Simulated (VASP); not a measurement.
The system is HgTe.

```xyz
6
Lattice="4.6554 0.0000 0.0000 -2.3277 4.0317 0.0000 0.0000 0.0000 10.4232" Properties=species:S:1:pos:R:3 pbc="T T T"
Hg    0.7359    1.2746    0.0000
Hg   -1.5918    2.7571    6.9488
Hg    3.1837    0.0000    3.4744
Te    1.1303    1.9577    5.2116
Te   -1.1974    2.0740    1.7372
Te    2.3949    0.0000    8.6860
```

- Program: VASP 6.6.1
- Task: relaxation of cell and atoms
- Functional: LDA
- Potentials or basis: VASP PAW LDA potentials, release 64 (Hg, Te)
- Cutoff: 600 eV
- k mesh: 6 × 6 × 4
- Occupations: gaussian, width 0.02 eV
- Spin: no spin polarisation

At the start: pressure -2.9 GPa; volume 32.61 Å³/atom.

Question: How do energy, volume and symmetry change on relaxing?

Answer: Over 15 steps the energy falls by 45.3 meV/atom and the volume is 28.81 Å³/atom (-11.6 %); space group P3_121 (No. 152, to 0.05 Å).

Step by step:
```tsv
step	energy change (eV)	largest force (eV/Å)	pressure (GPa)	volume (Å³)
1	0.0000	0.0542	-2.91	195.64
2	-0.1030	0.6131	1.25	179.32
3	-0.1193	0.4195	-0.05	183.43
4	-0.1441	0.3692	-0.02	181.92
5	-0.2002	0.2329	0.12	177.42
6	-0.2313	0.1448	0.93	168.63
7	-0.2161	0.2626	-1.49	174.12
8	-0.2396	0.1362	-0.03	170.63
9	-0.2455	0.1226	0.01	170.79
10	-0.2592	0.0824	0.07	171.27
11	-0.2699	0.0381	0.17	172.25
12	-0.2610	0.0948	-1.02	176.04
13	-0.2707	0.0073	-0.12	173.10
14	-0.2714	0.0008	0.02	172.71
15	-0.2717	0.0032	-0.05	172.86
```

Final structure:
```cif
data_structure
_symmetry_space_group_name_H-M 'P 1'
_symmetry_Int_Tables_number 1
_cell_length_a 4.4478
_cell_length_b 4.4478
_cell_length_c 10.0896
_cell_angle_alpha 90.000
_cell_angle_beta 90.000
_cell_angle_gamma 120.000
_cell_volume 172.86
loop_
_atom_site_label
_atom_site_type_symbol
_atom_site_fract_x
_atom_site_fract_y
_atom_site_fract_z
_atom_site_occupancy
Hg1 Hg 0.36035 0.36035 0.00000 1
Hg2 Hg 0.00000 0.63965 0.66667 1
Hg3 Hg 0.63965 0.00000 0.33333 1
Te1 Te 0.45028 0.45028 0.50000 1
Te2 Te 0.00000 0.54972 0.16667 1
Te3 Te 0.54972 0.00000 0.83333 1
```

Cost: the LDA cell relaxation behind this (6 atoms in its input) took 36 min of wall time on one MPI rank of Intel Xeon Platinum 8259CL (Skylake/Cascade Lake). The command was `mpirun -np 1 vasp_std > vasp.out`. The host was shared, so the time is rough.
